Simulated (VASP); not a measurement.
SnSe2, 3 atoms in the cell. The structure is trigonal, space group P-3m1 (No. 164). The conventional cell has a = 3.886 Å, b = 3.886 Å, c = 6.256 Å, α = 90.00°, β = 90.00°, γ = 120.00°. Sn (site symmetry -3m) has 6 Se at 2.73 Å within 3.6 Å. Se (site symmetry 3m) has 3 Sn at 2.73 Å within 3.6 Å. 

| Item | Value |
| --- | --- |
| Program | VASP 6.6.1 |
| Task | single point |
| Functional | PBE |
| Potentials or basis | VASP PAW PBE potentials, release 64 (Sn_d, Se) |
| Cutoff | 500 eV |
| k mesh | 5 × 5 × 3 |
| Occupations | gaussian, width 0.01 eV |
| Spin | no spin polarisation |
| Dipole correction | no |
| Further INCAR settings | ALGO = Normal; EDIFF = 1e-06; NBANDS = 20 |

Potentials or basis: VASP PAW PBE potentials, release 64 (Sn_d, Se).

Command:

```sh
$ cat potpaw_PBE.64/Sn_d/POTCAR potpaw_PBE.64/Se/POTCAR > POTCAR
$ mpirun -np 1 vasp_std > vasp.out
```

Hardware: 1 thread of Intel Xeon 8481C (shared host).

**Question.** How long does it take, and how much memory?

**Answer.** Wall time 28 s on 1 thread of Intel Xeon 8481C, on a shared host, peak memory 0.18 GiB. Counts: scf iterations 12, k points 12.
